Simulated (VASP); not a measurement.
Wanted: the native input for a VASP 6.6.1 run.

```yaml
Task: single point
Functional: PBE
Potentials_or_basis: VASP PAW PBE potentials, release 64 (Cu, O)
Cutoff: 600 eV
k_mesh: 7 × 7 × 7
Occupations: gaussian, width 0.05 eV
Spin: collinear spin
Starting_moments: "[1.0, 0.0] μB"
Hubbard_terms: Cu d U = 1.0 eV
Dipole_correction: no
Further_INCAR_settings: ALGO = Normal; EDIFF = 1e-06; NBANDS = 20
```

The structure of CuO lies in POSCAR:

```
CuO
1.0
    2.5525506100      0.0000000000      0.0000000000
    0.0000000000      2.5525506100      0.0000000000
    0.0000000000      0.0000000000      2.5525506100
Cu O
1 1
Direct
    0.0000000000      0.0000000000      0.0000000000
    0.5000000000      0.5000000000      0.5000000000
```

These files were run (other wordings do the same):

INCAR

```
SYSTEM = CuO
PREC = Accurate
ENCUT = 600
EDIFF = 1E-6
ISMEAR = 0
SIGMA = 0.05
LREAL = .False.
LASPH = .True.
NELM = 200
ALGO = Normal
ISIF = 2
LWAVE = .False.
LCHARG = .False.
ISPIN = 2
MAGMOM = 1 0
LORBIT = 11
LMAXMIX = 4
LDAU = .True.
LDAUTYPE = 2
LDAUL = 2 -1
LDAUU = 1 0
LDAUJ = 0 0
LDAUPRINT = 1
GGA = PE
NBANDS = 20
GGA_COMPAT = .False.
```

KPOINTS

```
regular mesh
0
Gamma
  7 7 7
  0 0 0
```

Potentials or basis: VASP PAW PBE potentials, release 64 (Cu, O).

Run with:

```console
$ cat potpaw_PBE.64/Cu/POTCAR potpaw_PBE.64/O/POTCAR > POTCAR
$ mpirun -np 1 vasp_std > vasp.out
```

It gave:

```json
{"Pressure": "22.2 GPa", "Band gap on the k mesh": "zero (filled and empty bands overlap)", "Net moment": "1.00 μB per cell", "Site moments": "Cu +0.46; O +0.50 μB", "Valence electrons inside the program's atomic spheres": "Cu 9.88; O 4.91"}
```

Caveat: the cell stands under pressure; a cell with one magnetic atom can't hold antiferromagnetic order, which such compounds often take.

Wall time 21 s on 1 thread of Intel Xeon 8481C (shared host), peak memory 0.14 GiB.
